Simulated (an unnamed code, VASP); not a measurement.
## K: VASP beside the unnamed code

```xyz
2
Lattice="4.6597 0.0000 0.0000 -2.3298 4.0354 0.0000 0.0000 0.0000 7.5876" Properties=species:S:1:pos:R:3 pbc="T T T"
K     0.0000    2.6903    1.8969
K     2.3298    1.3451    5.6907
```

Alike in both runs: functional PBEsol; k mesh 12 × 12 × 6; occupations gaussian, width 0.1 eV; no spin polarisation.

The unnamed code relaxed the structure, and its values are those at the end. VASP's run is a single point on that final structure, the one shown.

|  | VASP | unnamed code |
| --- | --- | --- |
| version | VASP 6.6.1 | unnamed code |
| potentials or method | VASP PAW PBE potentials, release 64 (K_sv) | scalar-relativistic, plane waves, PAW |
| plane-wave cutoff (eV) | 520 | 420 |
| valence electrons in the cell | 18 | 18 |

```csv
,VASP,unnamed code,unnamed code less VASP
gap on the k mesh at the Fermi level (eV),none,none,-
pressure (GPa),0.0,0.0,+0.01
```

VASP's potentials were made for PBE, not for PBEsol. A gap of «none» marks a metal or a gap that the smearing closes.

Run times:

- unnamed code: 18 s of wall time on 1 thread of an Intel Xeon Platinum 8488C (Sapphire Rapids), started by `dft run input.yaml --threads 1 --pin off --max-ram 2560MiB --backend cpu --events-out ev --progress --plain --runs-dir out`.

Each run was timed once on a shared host, so it is rough. The unnamed code's time covers its whole relaxation, of 4 steps. The unnamed code was a development build.
